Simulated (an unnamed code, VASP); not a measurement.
# One calculation of VCuS2, two programs

```
CELL_PARAMETERS angstrom
1.79371 1.03560 6.51184
-1.79371 1.03560 6.51184
0.00000 -2.07120 6.51184
ATOMIC_POSITIONS crystal
Cu 0.50000 0.50000 0.50000
V 0.00000 0.00000 0.00000
S 0.26670 0.26670 0.26670
S 0.73330 0.73330 0.73330
```

Alike in both runs: task single point; functional LDA; k mesh 6 × 6 × 6; occupations gaussian, width 0.05 eV; collinear spin; Hubbard terms V d U = 7.0 eV.

|  | VASP | unnamed code |
| --- | --- | --- |
| version | VASP 6.6.1 | unnamed code |
| potentials or method | VASP PAW LDA potentials, release 64 (Cu, V_sv, S) | scalar-relativistic, plane waves, PAW |
| plane-wave cutoff (eV) | 520 | 420 |
| valence electrons in the cell | 36 | 44 |

```tsv
	VASP	unnamed code	unnamed code less VASP
gap on the k mesh at the Fermi level (eV)	none	none	-
pressure (GPa)	-4.4	-3.7	+0.69
traceless stress, the component that is largest in VASP (GPa)	-5.12	-6.08	-0.955
rms of the force components (eV/Å)	0.876	0.981	+0.1048
net moment per atom (μB)	0.53	0.66	+0.131
size of the moment on the site where the two differ most (μB)	0.17	0.07	-0.099
```

The net moments are unlike, so the other rows may belong to different states. LDA's correlation is that of Perdew and Zunger in VASP and of Perdew and Wang (1992) in the unnamed code. Site moments also hang on the region over which each program counts them. The programs project onto different local orbitals, so the same U acts differently, and such runs can settle in different states. Atom by atom the forces differ by 0.105 eV/Å (rms over components). A gap of «none» marks a metal or a gap that the smearing closes. VASP's potentials hold 36 valence electrons a cell and the unnamed code's 44, so a difference there can come from the potentials and not from the codes. The unnamed code's warnings: filled band counts differ across k points, stress scf threshold loose.

Run times:

|  | VASP | unnamed code |
| --- | --- | --- |
| wall time | not given | 25 s |
| run on | 1 core | 2 threads |
| processor | Intel Xeon 6975P-C (Granite Rapids) | Arm Neoverse N1 |
| launch command | `mpirun -np 1 vasp_std > vasp.out` | `dft run input.yaml --threads 2 --pin off --max-ram 3072MiB --backend cpu --events-out ev --progress --plain --runs-dir out` |

Each time is that of a single run on a host shared with other jobs, which can slow it. A time includes anything else that the run computed. The unnamed code was a development build.
